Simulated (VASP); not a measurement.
A run of VASP 6.6.1 is set up as follows.

POSCAR

```
Cd
1.0
   -1.7843220000      1.7843220000      1.7843220000
    1.7843220000     -1.7843220000      1.7843220000
    1.7843220000      1.7843220000     -1.7843220000
Cd
1
Direct
    0.0000000000      0.0000000000      0.0000000000
```

Contents of INCAR.step1:

```
PREC     = Accurate       # precision mode
ENCUT    = 520            # plane-wave cutoff, eV
EDIFF    = 1E-5           # SCF threshold, eV
ISMEAR   = -1             # smearing method
SIGMA    = 0.05           # smearing width, eV
LREAL    = F              # projectors in reciprocal space
LASPH    = T              # aspherical terms in the spheres
NELM     = 100            # most SCF steps
ALGO     = Normal         # electronic algorithm
ISIF     = 2              # what is computed and relaxed
LWAVE    = T              # write WAVECAR
NBANDS   = 12             # bands
GGA      = PE             # functional
```

The input INCAR.step2:

```
PREC     = Accurate       # precision mode
ENCUT    = 520            # plane-wave cutoff, eV
EDIFF    = 1E-6           # SCF threshold, eV
ISMEAR   = -1             # smearing method
SIGMA    = 0.05           # smearing width, eV
LREAL    = F              # projectors in reciprocal space
LASPH    = T              # aspherical terms in the spheres
NELM     = 100            # most SCF steps
ALGO     = Normal         # electronic algorithm
ISIF     = 2              # what is computed and relaxed
LWAVE    = F              # write WAVECAR
LCHARG   = T              # write CHGCAR
METAGGA  = R2SCAN         # meta-GGA
LHFCALC  = T              # exact exchange
AEXX     = 0.25           # exact-exchange fraction
LMIXTAU  = T            
PRECFOCK = Normal       
LELF     = T              # ELF
LVHAR    = T            
NBANDS   = 12             # bands
ISTART   = 1
```

KPOINTS

```
regular mesh
0
Gamma
  6 6 6
```

Potentials or basis: VASP PAW PBE potentials, release 64 (Cd).

Run with:

```sh
$ cat potpaw_PBE.64/Cd/POTCAR > POTCAR
$ cp INCAR.step1 INCAR
$ mpirun -np 1 vasp_std > vasp.out
$ cp INCAR.step2 INCAR
$ mpirun -np 1 vasp_std > vasp.out
```

Problem. Predict the band gap on the k mesh.

Solution. Zero (bands 6 and 7 overlap by 5.65 eV).

Problem. Estimate the pressure.

Solution. -1.8 GPa.

Caveat: the k points lie up to 0.41 Å⁻¹ apart, too coarse for converged energies and pressures of a metal; the PAW data sets were made with another functional, which shifts forces and pressure a little.

Run time: the r2SCAN0 single point behind this took 35 min of wall time on one MPI rank of Intel Xeon Platinum 8488C (Sapphire Rapids). The host was shared with other jobs.
